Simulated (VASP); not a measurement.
Input of a VASP 6.6.1 run:

INCAR

```
PREC = Accurate
ENCUT = 600
EDIFF = 1E-8
ISMEAR = -1
SIGMA = 0.1
LREAL = F
LASPH = T
NELM = 60
ALGO = Normal
ISIF = 3
LWAVE = F
LCHARG = T
GGA = PS
NBANDS = 12
IBRION = 6
NFREE = 2
POTIM = 0.015
NSW = 1
```

File KPOINTS:

```
regular mesh
0
Gamma
  24 24 24
```

The input POSCAR:

```
Ag
1.0
    0.0000000000      1.9630954950      1.9630954950
    1.9630954950      0.0000000000      1.9630954950
    1.9630954950      1.9630954950      0.0000000000
Ag
1
Direct
    0.0000000000      0.0000000000      0.0000000000
```

Potentials or basis: VASP PAW PBE potentials, release 64 (Ag).

Launch:

```bash
$ cat potpaw_PBE.64/Ag/POTCAR > POTCAR
$ mpirun -np 1 vasp_std > vasp.out
```

(1) What does it give for the elastic constants C11, C12, C44?

(2) Estimate the Voigt bulk modulus.

Answers

(1) 237, 178, 91 GPa.

(2) 198 GPa.

Pressure term: the cell is under a pressure of 14.6 GPa, the mean of the first three numbers on OUTCAR's first "in kB" line. VASP's IBRION = 6 tables leave the pressure out of the nine constants of the upper-left block (C11, C12, …, C33). This is a convention, and it matters only for a stressed cell: the moduli and the test of stability need the slopes of stress against strain, which include it. So 14.6 GPa was added to those nine, and the others, such as C44, are unchanged. That makes C11 237 GPa in place of 223, and the Voigt bulk modulus 198 GPa in place of 183.

Caveat: the cell is under stress, which shifts elastic constants; the PAW data sets were made with another functional, which shifts forces and pressure a little.

Run time: the PBEsol elastic-constant run behind this needed 19 min on one MPI rank of Intel Xeon 6975P-C (Granite Rapids). The host was shared, so the time is rough.
